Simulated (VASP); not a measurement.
Mg: elastic constants with PBEsol

Mg:

```xyz
1
Lattice="0.0000 2.2443 2.2443 2.2443 0.0000 2.2443 2.2443 2.2443 0.0000" Properties=species:S:1:pos:R:3 pbc="T T T"
Mg    0.0000    0.0000    0.0000
```

This isn't the form of Mg at room conditions, which is hcp.

```json
{
  "Program": "VASP 6.6.1",
  "Task": "elastic constants",
  "Functional": "PBEsol",
  "Potentials or basis": "VASP PAW PBE potentials, release 64 (Mg)",
  "Cutoff": "600 eV",
  "k mesh": "17 × 17 × 17",
  "Occupations": "fermi-dirac, width 0.1 eV",
  "Spin": "no spin polarisation",
  "Dipole correction": "no",
  "Ions in elastic constants": "relaxed",
  "Further INCAR settings": "ALGO = Normal; EDIFF = 1e-08; NBANDS = 7; IBRION = 6; POTIM = 0.015; NSW = 1; ISIF = 3"
}
```

```json
{
  "Elastic constants C11, C12, C44": "48, 32, 25 GPa",
  "Voigt bulk modulus": "37 GPa"
}
```

Elastic tensor in Voigt notation (GPa, in the Cartesian axes of the cell as first typed):
```
48 32 32  0  0  0
32 48 32  0  0  0
32 32 48  0  0  0
 0  0  0 25  0  0
 0  0  0  0 25  0
 0  0  0  0  0 25
```

Clamped-ion elastic tensor (GPa):
```
48 32 32  0  0  0
32 48 32  0  0  0
32 32 48  0  0  0
 0  0  0 25  0  0
 0  0  0  0 25  0
 0  0  0  0  0 25
```

It took 7.9 min on 1 thread of Intel(R) Xeon(R) 6975P-C (Granite Rapids), on a shared host, peak memory 0.53 GiB.

Caveat: the PAW data sets were made with another functional, which shifts forces and pressure a little.
